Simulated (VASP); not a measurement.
# LaH2 in VASP: relaxation of cell and atoms with PBEsol

Aim: the relaxation of cell and atoms of LaH2 with PBEsol.

All numbers are computed with VASP 6.6.1; they aren't measurements. Logs are shortened: lines on timing, memory, paths and dates and some standing lists are left out, and cuts for length are marked.

### Step 1. The cell of the first run

The cell holds a slab with vacuum, 3 atoms: a = 3.633 Å, b = 3.633 Å, c = 29.893 Å, α = 90.00°, β = 90.00°, γ = 120.00°.

### Step 2. Relaxation of cell and atoms, PBEsol

File INCAR:

```
SYSTEM = LaH2
PREC = Accurate
ENCUT = 500
EDIFF = 1E-7
ISMEAR = -1
SIGMA = 0.02
LREAL = .FALSE.
LASPH = .TRUE.
NELM = 200
ALGO = Normal
ISIF = 3
LWAVE = .FALSE.
LCHARG = .FALSE.
LDIPOL = .TRUE.
IDIPOL = 3
DIPOL = 0.5 0.5 0.368
GGA = PS
IBRION = 2
NSW = 32
EDIFFG = -0.01
GGA_COMPAT = .FALSE.
NELMIN = 4
LMAXMIX = 6
NELMDL = -8
```

File KPOINTS:

```
Automatic mesh
0
G
  12 12 1
  0 0 0
```

File POSCAR:

```
LaH2
1.0
    3.6334235336      0.0000000000      0.0000000000
   -1.8167117668      3.1466370828      0.0000000000
    0.0000000000      0.0000000000     29.8927999968
La H
1 2
Direct
    0.0000000000      0.0000000000      0.3679815876
    0.3333333333      0.6666666667      0.4051787505
    0.3333333333      0.6666666667      0.3307844246
```

Potentials or basis: VASP PAW PBE potentials, release 64 (La, H).

The run is started by

```bash
> cat potpaw_PBE.64/La/POTCAR potpaw_PBE.64/H/POTCAR > POTCAR
> mpirun -np 1 vasp_std > vasp.out
```

OUTCAR:

```text
SYSTEM = LaH2
   PREC = Accurate
   ENCUT = 500
   EDIFF = 1E-7
   ISMEAR = -1
   LREAL = .FALSE.
   LASPH = .TRUE.
   NELM = 200
   ISIF = 3
   GGA = PS
   IBRION = 2
   NSW = 32
   EDIFFG = -0.01
   NELMIN = 4
   NELMDL = -8

 ion  position               nearest neighbor table
   1  0.000  0.000  0.368-
   2  0.333  0.667  0.405-
   3  0.333  0.667  0.331-

  LATTYP: Found a hexagonal cell.
 ALAT       =     3.6334235336
 C/A-ratio  =     8.2271719001

  Lattice vectors:

 A1 = (   3.6334235336,   0.0000000000,   0.0000000000)
 A2 = (  -1.8167117668,   3.1466370828,   0.0000000000)
 A3 = (   0.0000000000,   0.0000000000,  29.8927999968)

Analysis of symmetry for initial positions (statically):
=====================================================================
 Subroutine PRICEL returns:
 Original cell was already a primitive cell.

 Routine SETGRP: Setting up the symmetry group for a
 hexagonal supercell.

 Subroutine GETGRP returns: Found 12 space group operations
 (whereof  6 operations were pure point group operations)
 out of a pool of 24 trial point group operations.

The static configuration has the point symmetry C_3v.
 The point group associated with its full space group is D_3h.

Analysis of symmetry for dynamics (positions and initial velocities):
=====================================================================
 Subroutine PRICEL returns:
 Original cell was already a primitive cell.

 Routine SETGRP: Setting up the symmetry group for a
 hexagonal supercell.

 Subroutine GETGRP returns: Found 12 space group operations
 (whereof  6 operations were pure point group operations)
 out of a pool of 24 trial point group operations.

The dynamic configuration has the point symmetry C_3v.
 The point group associated with its full space group is D_3h.

 Subroutine INISYM returns: Found 12 space group operations
 (whereof  6 operations are pure point group operations),
 and found     1 'primitive' translations

----------------------------------------------------------------------------------------

                                     Primitive cell

  volume of cell :     341.7663

  direct lattice vectors                    reciprocal lattice vectors
     3.633423534  0.000000000  0.000000000     0.275222525  0.158899799  0.000000000
    -1.816711767  3.146637083  0.000000000     0.000000000  0.317799598  0.000000000
     0.000000000  0.000000000 29.892799997     0.000000000  0.000000000  0.033452872

  length of vectors
     3.633423534  3.633423534 29.892799997     0.317799598  0.317799598  0.033452872

  position of ions in fractional coordinates (direct lattice)
     0.000000000  0.000000000  0.367981588
     0.333333333  0.666666667  0.405178750
     0.333333333  0.666666667  0.330784425

  ion indices of the primitive-cell ions
   primitive index   ion index
                 1           1
                 2           2
                 3           3

----------------------------------------------------------------------------------------

 KPOINTS: Automatic mesh

Automatic generation of k-mesh.
 Grid dimensions read from file:
 generate k-points for:   12   12    1

 Generating k-lattice:

  Cartesian coordinates                     Fractional coordinates (reciprocal lattice)
     0.022935210  0.013241650  0.000000000     0.083333333  0.000000000  0.000000000
[... 65 lines left out ...]
   NUPDOWN=      -1.0000    fix difference up-down
   EMIN   =  10.00;   EMAX   =-10.00  energy-range for DOS
   EFERMI =   0.00;   METHOD = LEGACY
   ISMEAR =    -1;   SIGMA  =   0.02  broadening in eV -4-tet -1-fermi 0-gaus
   EFERMI_NEDOS =   21; number of points for ismear=-14 and -15
   IALGO  =     38    algorithm
   IMIX   =      4    mixing-type and parameters
     AMIX     =   0.40;   BMIX     =  1.00
     AMIX_MAG =   1.60;   BMIX_MAG =  1.00
  volume/ion in A,a.u.               =     113.92       768.78
  Fermi-wavevector in a.u.,A,eV,Ry     =   0.550570  1.040427  4.124304  0.303128
  Thomas-Fermi vector in A             =   1.582196
   LORBIT       =      0    0 simple, 1 ext, 2 COOP (PROOUT), +10 PAW based schemes
   GGA     = PS    functional components
   LHFCALC =     F    Hartree Fock is set to
   AEXX    =    0.0000 exact exchange contribution
   IVDW    =     0    specifies the selected vdW correction
   LEPSILON=     F    determine dielectric tensor
   LRPA    =     F    only Hartree local field effects (RPA)
 conjugate gradient relaxation of ions
 non-spin polarized calculation
  energy-cutoff  :      500.00
  volume of cell :      341.77
 maximum number of plane-waves:      8797
 NGX is ok and might be reduce to    28
   NGX = 13   NGY = 13   NGZ =109

 dipolmoment           0.000000      0.000000     -0.000064 electrons x Angstroem

--------------------------------------- Ionic step        1  -------------------------------------------

 number of electron      12.9999999 magnetization

 Free energy of the ion-electron system (eV)
  ---------------------------------------------------
  ext. energy  EPLUGINS =         0.00000000
  ---------------------------------------------------
  free energy    TOTEN  =       -12.19639096 eV

  energy without entropy =      -12.19475776  energy(sigma->0) =      -12.19557436

------------------------ aborting loop because EDIFF is reached ----------------------------------------

  FORCE on cell =-STRESS in cart. coord.  units (eV):
  Direction    XX          YY          ZZ          XY          YZ          ZX
  --------------------------------------------------------------------------------------
  -------------------------------------------------------------------------------------
  Total       -0.0299197     -0.0299197     -0.0301080      0.0000000      0.0000000      0.0000000
  in kB       -0.1402614     -0.1402614     -0.1411442      0.0000000      0.0000000      0.0000000
  external PRESSURE =      -0.1405556 kB  Pullay stress =       0.0000000 kB

 VOLUME and BASIS-vectors are now :
 -----------------------------------------------------------------------------
  energy-cutoff  :      500.00
  volume of cell :      341.77
      direct lattice vectors                 reciprocal lattice vectors
     3.633423534  0.000000000  0.000000000     0.275222525  0.158899799  0.000000000
    -1.816711767  3.146637083  0.000000000     0.000000000  0.317799598  0.000000000
     0.000000000  0.000000000 29.892799997     0.000000000  0.000000000  0.033452872

 POSITION                                       TOTAL-FORCE (eV/Angst)
 -----------------------------------------------------------------------------------
      0.00000      0.00000     11.00000         0.000000      0.000000      0.000000
     -0.00000      2.09776     12.11193        -0.000000     -0.000000     -0.000336
     -0.00000      2.09776      9.88807         0.000000      0.000000      0.000336
 -----------------------------------------------------------------------------------
    total drift:                               -0.000000      0.000000      0.000006

  FREE ENERGIE OF THE ION-ELECTRON SYSTEM (eV)
  ---------------------------------------------------
  free  energy   TOTEN  =       -12.1963909627 eV

  energy  without entropy=      -12.1947577558  energy(sigma->0) =      -12.19557436

--------------------------------------- Ionic step        2  -------------------------------------------

 number of electron      12.9999999 magnetization

 dipolmoment           0.000000      0.000000      0.000000 electrons x Angstroem

 Free energy of the ion-electron system (eV)
  ---------------------------------------------------
  ext. energy  EPLUGINS =         0.00000000
  ---------------------------------------------------
  free energy    TOTEN  =       -12.19642093 eV

  energy without entropy =      -12.19481294  energy(sigma->0) =      -12.19561694

 E-fermi :  -2.0153     XC(G=0):  -1.7029

 val. band max:       -2.0426656864   @ k =   0.0833   0.0833   0.0000
 cond. band min:      -1.9446805952   @ k =   0.3333   0.3333   0.0000
 fundamental gap:      0.0979850912
 Fermi energy:        -2.0152652464

 k-point     1 :       0.0000    0.0000    0.0000
  band No.  band energies     occupation
      1     -35.1801      2.00000
      2     -19.1324      2.00000
      3     -18.1025      2.00000
      4     -18.1025      2.00000
      5      -7.6563      2.00000
      6      -4.4929      2.00000
      7      -2.2106      1.99989
      8      -1.1319      0.00000
      9      -0.7805      0.00000
     10      -0.7805      0.00000
[... 222 lines left out ...]
 k-point    19 :       0.3333    0.3333    0.0000
  band No.  band energies     occupation
      1     -34.9557      2.00000
      2     -19.2947      2.00000
      3     -19.1023      2.00000
      4     -18.7768      2.00000
      5      -5.8462      2.00000
      6      -5.5543      2.00000
      7      -1.9447      0.05698
      8      -1.1606      0.00000
      9      -0.5326      0.00000
     10      -0.4313      0.00000

------------------------ aborting loop because EDIFF is reached ----------------------------------------

 vacuum level on the upper side and lower side of the slab       (xc-potential included)        -0.007        -0.007

  FORCE on cell =-STRESS in cart. coord.  units (eV):
  Direction    XX          YY          ZZ          XY          YZ          ZX
  --------------------------------------------------------------------------------------
  -------------------------------------------------------------------------------------
  Total       -0.0052710     -0.0052710     -0.0228148      0.0000000      0.0000000      0.0000000
  in kB       -0.0247456     -0.0247456     -0.1071092      0.0000000      0.0000000      0.0000000
  external PRESSURE =      -0.0522002 kB  Pullay stress =       0.0000000 kB

 VOLUME and BASIS-vectors are now :
 -----------------------------------------------------------------------------
  energy-cutoff  :      500.00
  volume of cell :      341.27
      direct lattice vectors                 reciprocal lattice vectors
     3.631675368  0.000000000  0.000000000     0.275355008  0.158976288 -0.000000000
    -1.815837684  3.145123127 -0.000000000     0.000000000  0.317952576  0.000000000
     0.000000000  0.000000000 29.878327006    -0.000000000  0.000000000  0.033469076

 POSITION                                       TOTAL-FORCE (eV/Angst)
 -----------------------------------------------------------------------------------
      0.00000      0.00000     10.99467        -0.000000      0.000000     -0.000000
     -0.00000      2.09675     12.10605         0.000000      0.000000      0.002868
     -0.00000      2.09675      9.88330         0.000000      0.000000     -0.002868
 -----------------------------------------------------------------------------------
    total drift:                               -0.000000      0.000000     -0.000004

  FREE ENERGIE OF THE ION-ELECTRON SYSTEM (eV)
  ---------------------------------------------------
  free  energy   TOTEN  =       -12.1964209340 eV

  energy  without entropy=      -12.1948129405  energy(sigma->0) =      -12.19561694

 reached required accuracy - stopping structural energy minimisation

 vacuum level on the upper side and lower side of the slab         1.327         1.327
```

It took 5.4 min on 1 thread of Intel Xeon 8481C, shared host; peak memory 0.49 GiB.

Results:

| Item | Value |
| --- | --- |
| Free energy | -12.1964 eV |
| Relaxed cell | a = 3.632 Å, b = 3.632 Å, c = 29.878 Å, α = 90.00°, β = 90.00°, γ = 120.00° |
| Space group after relaxing (to 0.1 Å) | P-6m2 (No. 187) |
| Energy gained by relaxing | 0.0 meV/atom |
| Ionic steps | 2 |
| Band gap on the k mesh | zero (an odd number of electrons rules out a gap without spin polarisation) |

Forces on the atoms (eV/Å):
```
La   0.000  0.000  0.000
H    0.000  0.000  0.003
H    0.000  0.000 -0.003
```

Final structure:
```cif
data_structure
_symmetry_space_group_name_H-M 'P 1'
_symmetry_Int_Tables_number 1
_cell_length_a 3.6317
_cell_length_b 3.6317
_cell_length_c 29.8783
_cell_angle_alpha 90.000
_cell_angle_beta 90.000
_cell_angle_gamma 120.000
_cell_volume 341.27
loop_
_atom_site_label
_atom_site_type_symbol
_atom_site_fract_x
_atom_site_fract_y
_atom_site_fract_z
_atom_site_occupancy
La1 La 0.00000 0.00000 0.36798 1
H1 H 0.33333 0.66667 0.40518 1
H2 H 0.33333 0.66667 0.33078 1
```

Levels at points of the mesh, in eV from the Fermi level:
```csv
k point,band 5,band 6,band 7,band 8,band 9,band 10
"(0.00, 0.00, 0.00)",-5.64,-2.48,-0.20,0.88,1.23,1.23
"(0.50, 0.00, 0.00)",-4.36,-3.89,0.57,1.11,1.53,1.69
```

Caveat: the relaxation moved the vacuum too, so the length across it says nothing of the material; the PAW data sets were made with another functional, which shifts forces and pressure a little; spin-orbit coupling is left out, which moves the levels of the heavy elements; an odd number of electrons without spin polarisation forces a metal; a magnetic or distorted state may lie lower.

The gap in the log of VASP goes by the Fermi energy; the results here count the filled bands.